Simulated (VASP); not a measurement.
# BN (I-4m2) in VASP: further runs, part 2 of 2

VASP 6.6.1. The steps go on from the part before.

## Step 3: Single point, r2SCAN

The input, POSCAR:

```
BN
1.0
    0.0000000000      1.9695477275      1.5362472275
    1.9695477275      0.0000000000      1.5362472275
    1.9695477275      1.9695477275      0.0000000000
B N
1 1
Direct
    0.0000000000      0.0000000000      0.0000000000
    0.7500000000      0.7500000000      0.7500000000
```

The input, INCAR.step1:

```
PREC = Accurate
ENCUT = 1460
ISMEAR = 0
SIGMA = 0.05
LREAL = False
LASPH = True
NELM = 120
NBANDS = 11
GGA = PE
ALGO = Normal
EDIFF = 1E-5
LWAVE = True
LCHARG = False
GGA_COMPAT = False
```

The input, INCAR.step2:

```
PREC = Accurate
ENCUT = 1460
EDIFF = 1E-6
ISMEAR = 0
SIGMA = 0.05
LREAL = False
LASPH = True
NELM = 120
ALGO = Normal
ISIF = 2
LWAVE = False
LCHARG = False
METAGGA = R2SCAN
LMIXTAU = True
NBANDS = 11
ISTART = 1
GGA_COMPAT = False
```

The input, KPOINTS:

```
Automatic mesh
0
Gamma
  12 12 12
```

Potentials or basis: VASP PAW PBE potentials, release 64 (B_h, N_h).

Started as:

```bash
cat potpaw_PBE.64/B_h/POTCAR potpaw_PBE.64/N_h/POTCAR > POTCAR
cp INCAR.step1 INCAR
mpirun -np 1 vasp_std > vasp.out
cp INCAR.step2 INCAR
mpirun -np 1 vasp_std > vasp.out
```

OUTCAR:

```text
PREC = Accurate
   ENCUT = 1460
   EDIFF = 1E-6
   ISMEAR = 0
   LREAL = False
   LASPH = True
   NELM = 120
   ISIF = 2
   METAGGA = R2SCAN
   ISTART = 1

 ion  position               nearest neighbor table
   1  0.000  0.000  0.000-
   2  0.750  0.750  0.750-

  LATTYP: Found a body centered tetragonal cell.
 ALAT       =     2.7853611080
 C/A-ratio  =     1.1030865787

  Lattice vectors:

 A1 = (   0.0000000000,  -1.9695477275,  -1.5362472275)
 A2 = (   0.0000000000,   1.9695477275,  -1.5362472275)
 A3 = (   1.9695477275,   0.0000000000,   1.5362472275)

Analysis of symmetry for initial positions (statically):
=====================================================================
 Subroutine PRICEL returns:
 Original cell was already a primitive cell.

 Routine SETGRP: Setting up the symmetry group for a
 body centered tetragonal supercell.

 Subroutine GETGRP returns: Found  8 space group operations
 (whereof  8 operations were pure point group operations)
 out of a pool of 16 trial point group operations.

The static configuration has the point symmetry D_2d.

Analysis of symmetry for dynamics (positions and initial velocities):
=====================================================================
 Subroutine PRICEL returns:
 Original cell was already a primitive cell.

 Routine SETGRP: Setting up the symmetry group for a
 body centered tetragonal supercell.

 Subroutine GETGRP returns: Found  8 space group operations
 (whereof  8 operations were pure point group operations)
 out of a pool of 16 trial point group operations.

The dynamic configuration has the point symmetry D_2d.

 Subroutine INISYM returns: Found  8 space group operations
 (whereof  8 operations are pure point group operations),
 and found     1 'primitive' translations

----------------------------------------------------------------------------------------
[... 113 lines left out ...]
     AMIX_MAG =   1.60;   BMIX_MAG =  1.00
  volume/ion in A,a.u.               =       5.96        40.22
  Fermi-wavevector in a.u.,A,eV,Ry     =   1.433387  2.708709 27.954506  2.054598
  Thomas-Fermi vector in A             =   2.552911
   LORBIT       =      0    0 simple, 1 ext, 2 COOP (PROOUT), +10 PAW based schemes
   METAGGA = R2SCAN    functional components
   LHFCALC =     F    Hartree Fock is set to
   AEXX    =    0.0000 exact exchange contribution
   IVDW    =     0    specifies the selected vdW correction
   LEPSILON=     F    determine dielectric tensor
   LRPA    =     F    only Hartree local field effects (RPA)
 non-spin polarized calculation
 Gauss-broadening in eV      SIGMA  =   0.05
  energy-cutoff  :     1460.00
  volume of cell :       11.92
 maximum number of plane-waves:      1530
   NGX = 15   NGY = 15   NGZ = 17

 number of electron       8.0000000 magnetization

 Free energy of the ion-electron system (eV)
  ---------------------------------------------------
  ext. energy  EPLUGINS =         0.00000000
  ---------------------------------------------------
  free energy    TOTEN  =       -18.42887747 eV

  energy without entropy =      -18.42887747  energy(sigma->0) =      -18.42887747

 E-fermi :  10.3911     XC(G=0): -13.7610

 val. band max:       10.0752508818   @ k =   0.0000   0.0000   0.0000
 cond. band min:      11.8878298990   @ k =   0.5000   0.5000   0.0000
 fundamental gap:      1.8125790172
 Fermi energy:        10.3910555985

 k-point     1 :       0.0000    0.0000    0.0000
  band No.  band energies     occupation
      1     -12.2350      2.00000
      2       8.3398      2.00000
      3       8.3398      2.00000
      4      10.0753      2.00000
      5      17.8584      0.00000
      6      19.5471      0.00000
      7      19.5789      0.00000
      8      19.5789      0.00000
      9      31.5866      0.00000
     10      35.2913      0.00000
     11      35.2935      0.00000
[... 309 lines left out ...]
 k-point    24 :      -0.4167    0.1667    0.0000
  band No.  band energies     occupation
      1      -7.5826      2.00000
      2      -0.7021      2.00000
      3       4.5186      2.00000
      4       6.5977      2.00000
      5      16.0291      0.00000
      6      21.2422      0.00000
      7      23.0391      0.00000
      8      24.2318      0.00000
      9      31.3276      0.00000
     10      35.6249      0.00000
     11      35.7838      0.00000

 [... further k-points ...]
[... 5 lines left out ...]
  --------------------------------------------------------------------------------------
  -------------------------------------------------------------------------------------
  Total       -3.2887988     -3.2887988      4.9881302      0.0000000      0.0000000      0.0000000
  in kB     -442.1033016   -442.1033016    670.5392976      0.0000000      0.0000000      0.0000000
  external PRESSURE =     -71.2224352 kB  Pullay stress =       0.0000000 kB

 VOLUME and BASIS-vectors are now :
 -----------------------------------------------------------------------------
  energy-cutoff  :     1460.00
  volume of cell :       11.92
      direct lattice vectors                 reciprocal lattice vectors
     0.000000000  1.969547727  1.536247228    -0.253865389  0.253865389  0.325468447
     1.969547727  0.000000000  1.536247228     0.253865389 -0.253865389  0.325468447
     1.969547727  1.969547727  0.000000000     0.253865389  0.253865389 -0.325468447

 POSITION                                       TOTAL-FORCE (eV/Angst)
 -----------------------------------------------------------------------------------
      0.00000      0.00000      0.00000        -0.000000     -0.000000      0.000000
      2.95432      2.95432      2.30437         0.000000      0.000000     -0.000000
 -----------------------------------------------------------------------------------
    total drift:                                0.000172      0.000172     -0.000029

  FREE ENERGIE OF THE ION-ELECTRON SYSTEM (eV)
  ---------------------------------------------------
  free  energy   TOTEN  =       -18.4288774743 eV

  energy  without entropy=      -18.4288774743  energy(sigma->0) =      -18.42887747
```

Run time: 2.4 min. Hardware: 1 thread of AMD EPYC 9R45 (Zen 5), shared host; peak memory 0.22 GiB.

Results:

| Quantity | Value |
| --- | --- |
| Free energy | -18.4289 eV |
| Pressure | -7.1 GPa |
| Band gap on the k mesh | 1.81 eV (least direct gap 7.78 eV) |

Levels at points of the mesh, in eV from the valence-band top:
```tsv
k point	band 1	band 2	band 3	band 4	band 5	band 6	band 7	band 8	band 9
(0.00, 0.00, 0.00)	-22.31	-1.74	-1.74	0.00	7.78	9.47	9.50	9.50	21.51
(0.50, 0.00, 0.00)	-17.84	-11.97	-4.65	-1.75	6.22	8.80	13.69	15.67	23.62
(0.50, 0.50, 0.00)	-14.83	-8.15	-8.15	-7.66	1.81	4.61	17.89	17.89	23.68
(0.50, 0.00, 0.50)	-17.44	-11.54	-4.67	-4.48	5.77	11.14	14.56	16.69	18.23
```

Caveat: the stress differs along the axes, from -44 to 67 GPa; the PAW data sets were made with another functional, which shifts forces and pressure a little. A k mesh can miss the band edges.
